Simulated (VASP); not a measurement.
A run of VASP 6.6.1 is set up as follows.

Contents of INCAR:

```
ALGO = Fast ; EDIFF = 1E-6
ENCUT = 520 ; GGA = PE
ISIF = 2 ; ISMEAR = 0
LASPH = T ; LCHARG = T
LELF = T ; LREAL = F
LVHAR = T ; LWAVE = F
NBANDS = 14 ; NELM = 80
PREC = Accurate ; SIGMA = 0.15
```

Contents of KPOINTS:

```
k-points
0
Gamma
  18 18 10
```

File POSCAR:

```
TiAl
1.0
    2.9292262778      0.0000000000      0.0000000000
   -1.4646131389      2.5367843700      0.0000000000
    0.0000000000      0.0000000000      4.7262143036
Ti Al
1 1
Direct
    0.0000000000      0.0000000000      0.0150359751
    0.3333333333      0.6666666667      0.4733252045
```

Potentials or basis: VASP PAW PBE potentials, release 64 (Ti_sv, Al).

The run is started by

```sh
$ cat potpaw_PBE.64/Ti_sv/POTCAR potpaw_PBE.64/Al/POTCAR > POTCAR
$ mpirun -np 1 vasp_std > vasp.out
```

Question: Predict the band gap on the k mesh.

Answer: Zero (an odd number of electrons rules out a gap without spin polarisation).

Question: Predict the largest force.

Answer: 1.215 eV/Å.

Forces in eV/Å, atoms in the order of the input:
```
Ti   0.000  0.000 -1.215
Al   0.000  0.000  1.215
```

Caveat: the cell differs from its parent crystal (atoms displaced along a vibrational mode, the cell strained); the cell stands under tension; forces of over 1 eV/Å act on the atoms, so gaps and moduli don't describe the material at rest.

Timing: the PBE single point behind this (2 atoms in its input) needed 3.2 min on one MPI rank of Intel Xeon Platinum 8488C (Sapphire Rapids). The host was shared, so the time is rough.
